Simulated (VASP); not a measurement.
Here is a VASP 6.6.1 calculation.

Contents of INCAR:

```
PREC     = Accurate       # precision mode
ENCUT    = 500            # plane-wave cutoff, eV
EDIFF    = 1E-6           # SCF threshold, eV
ISMEAR   = 0              # smearing method
SIGMA    = 0.01           # smearing width, eV
LREAL    = False          # projectors in reciprocal space
LASPH    = True           # aspherical terms in the spheres
NELM     = 120            # most SCF steps
ALGO     = Normal         # electronic algorithm
ISIF     = 2              # what is computed and relaxed
LWAVE    = False          # write WAVECAR
LCHARG   = False          # write CHGCAR
GGA      = CA             # functional
NBANDS   = 21             # bands
GGA_COMPAT= False
```

File KPOINTS:

```
regular mesh
0
Gamma
  2 2 2
```

File POSCAR:

```
BiB2Sb
1.0
    3.7932038825      0.0000000000      0.0000000000
    0.0000000000      3.7932038825      0.0000000000
    0.0000000000      0.0000000000      5.3645596130
Sb B Bi
1 2 1
Direct
    0.0000000000      0.0000000000      0.0000000000
    0.0000000000      0.5000000000      0.7618180391
    0.5000000000      0.0000000000      0.2381819609
    0.5000000000      0.5000000000      0.5000000000
```

Potentials or basis: VASP PAW LDA potentials, release 64 (Sb, B, Bi_d).

Run with:

```bash
$ cat potpaw_LDA.64/Sb/POTCAR potpaw_LDA.64/B/POTCAR potpaw_LDA.64/Bi_d/POTCAR > POTCAR
$ mpirun -np 1 vasp_std > vasp.out
```

(1) Predict the largest force.

(2) What does it give for the band gap on the k mesh?

(3) What does it give for the pressure?

## Answers

(1) 0.216 eV/Å.

(2) 0.55 eV (least direct gap 0.69 eV).

(3) -1.9 GPa.

Caveat: the k points lie up to 0.83 Å⁻¹ apart, too coarse for converged energies, forces and pressures; spin-orbit coupling is left out, which moves the levels of the heavy elements.

Cost: the LDA single point behind this (4 atoms in its input) took 6.9 s of wall time on one MPI rank of Intel Xeon 8481C. The host was shared with other jobs, which can slow a run.
